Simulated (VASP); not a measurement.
Wanted: the native input for a VASP 6.6.1 run.

| Quantity | Value |
| --- | --- |
| Task | relaxation of the atoms |
| Functional | LDA |
| Potentials or basis | VASP PAW LDA potentials, release 64 (Al) |
| Cutoff | 520 eV |
| k mesh | 6 × 6 × 1 |
| Occupations | gaussian, width 0.1 eV |
| Spin | no spin polarisation |
| Dipole correction | yes |
| Atoms held fixed (from 0) | [0, 1, 2, 3, 4, 5, 6, 7, 8, 9, 10, 11] |
| Further INCAR settings | ALGO = Normal; EDIFF = 1e-07; IBRION = 2; EDIFFG = -0.025; NSW = 36 |
| Atoms held along some axes (from 0) | atom 12 along a and b |

The structure of Al lies in POSCAR:

```
Al
1.0
    5.6336864727      0.0000000000      0.0000000000
   -2.8168432363      4.8789156023      0.0000000000
    0.0000000000      0.0000000000     20.0321727095
Al
13
Selective dynamics
Direct
    0.3333333333      0.1666666667      0.1996787896  F F F
    0.3333333333      0.6666666667      0.1996787896  F F F
    0.8333333333      0.1666666667      0.1996787896  F F F
    0.8333333333      0.6666666667      0.1996787896  F F F
    0.1666666667      0.3333333333      0.3128097176  F F F
    0.1666666667      0.8333333333      0.3128097176  F F F
    0.6666666667      0.3333333333      0.3128097176  F F F
    0.6666666667      0.8333333333      0.3128097176  F F F
    0.0000000000      0.0000000000      0.4259234799  F F F
    0.0000000000      0.5000000000      0.4259234799  F F F
    0.5000000000      0.0000000000      0.4259234799  F F F
    0.5000000000      0.5000000000      0.4259234799  F F F
    0.0000000000      0.0000000000      0.5467291476  F F T
```

One way to write it, as run:

INCAR

```
SYSTEM = Al
PREC     = Accurate       ! precision mode
ENCUT    = 520            ! plane-wave cutoff, eV
EDIFF    = 1E-7           ! SCF threshold, eV
ISMEAR   = 0              ! smearing method
SIGMA    = 0.1            ! smearing width, eV
LREAL    = .False.        ! projectors in reciprocal space
LASPH    = .True.         ! aspherical terms in the spheres
NELM     = 80             ! most SCF steps
ALGO     = Normal         ! electronic algorithm
ISIF     = 2              ! what is computed and relaxed
LWAVE    = .False.        ! write WAVECAR
LCHARG   = .False.        ! write CHGCAR
LDIPOL   = .True.       
IDIPOL   = 3            
DIPOL    = 0.5 0.5 0.331
IBRION   = 2              ! ionic algorithm
NSW      = 36             ! ionic steps
EDIFFG   = -0.025         ! ionic threshold
```

KPOINTS

```
Automatic mesh
0
Gamma
  6 6 1
  0 0 0
```

Potentials or basis: VASP PAW LDA potentials, release 64 (Al).

Run with:

```console
$ cat potpaw_LDA.64/Al/POTCAR > POTCAR
$ mpirun -np 1 vasp_std > vasp.out
```

Results of the run:

```
Energy gained by relaxing : 1.6 meV/atom
Ionic steps               : 3
Band gap on the k mesh    : zero (an odd number of electrons rules out a gap without spin polarisation)
```

It took 13 min on 1 thread of Intel Xeon 8481C, on a shared host, peak memory 0.46 GiB.
